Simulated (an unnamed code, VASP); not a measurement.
## Na2TlHgF6: VASP beside the unnamed code

```
CELL_PARAMETERS angstrom
0.00000 4.63046 4.63046
4.69955 0.00000 4.63046
4.69955 4.63046 0.00000
ATOMIC_POSITIONS crystal
Na 0.75000 0.75000 0.75000
Na 0.25000 0.25000 0.25000
Tl 0.00000 0.00000 0.00000
Hg 0.50000 0.50000 0.50000
F 0.75731 0.24269 0.24269
F 0.25156 0.25156 0.74844
F 0.24269 0.75731 0.75731
F 0.25156 0.74844 0.25156
F 0.74844 0.25156 0.74844
F 0.74844 0.74844 0.25156
```

Alike in both runs: task single point; functional PBE; k mesh 6 × 6 × 6; occupations gaussian, width 0.1 eV; no spin polarisation.

|  | VASP | unnamed code |
| --- | --- | --- |
| version | VASP 6.6.1 | unnamed code |
| potentials or method | VASP PAW PBE potentials, release 64 (Na_pv, Tl_d, Hg, F) | scalar-relativistic, plane waves, PAW |
| plane-wave cutoff (eV) | 520 | 420 |
| valence electrons in the cell | 81 | 93 |

|  | VASP | unnamed code | unnamed code less VASP |
| --- | --- | --- | --- |
| gap on the k mesh at the Fermi level (eV) | none | none | - |
| pressure (GPa) | -1.2 | -1.2 | +0.01 |
| traceless stress, the component that is largest in VASP (GPa) | -0.10 | -0.05 | +0.045 |
| rms of the force components (eV/Å) | 0.079 | 0.078 | -0.0010 |

Atom by atom the forces differ by 0.018 eV/Å (rms over components). A gap of «none» marks a metal or a gap that the smearing closes. VASP's potentials hold 81 valence electrons a cell and the unnamed code's 93, so a difference there can come from the potentials and not from the codes.

Spin-orbit coupling is off throughout.

How long it took:

|  | VASP | unnamed code |
| --- | --- | --- |
| wall time | not given | 21 s |
| run on | 1 core | 2 threads |
| processor | AMD EPYC 9R45 (Zen 5) | not recorded |
| launch command | `mpirun -np 1 vasp_std > vasp.out` | `dft run input.yaml --threads 2 --pin off --max-ram 2662MiB --backend cpu --events-out ev --progress --plain --runs-dir out` |

Each run was timed once on a host shared with other jobs, which can slow it. A run may also have computed things that aren't shown. The unnamed code was a development build. These times show the scale of the cost.
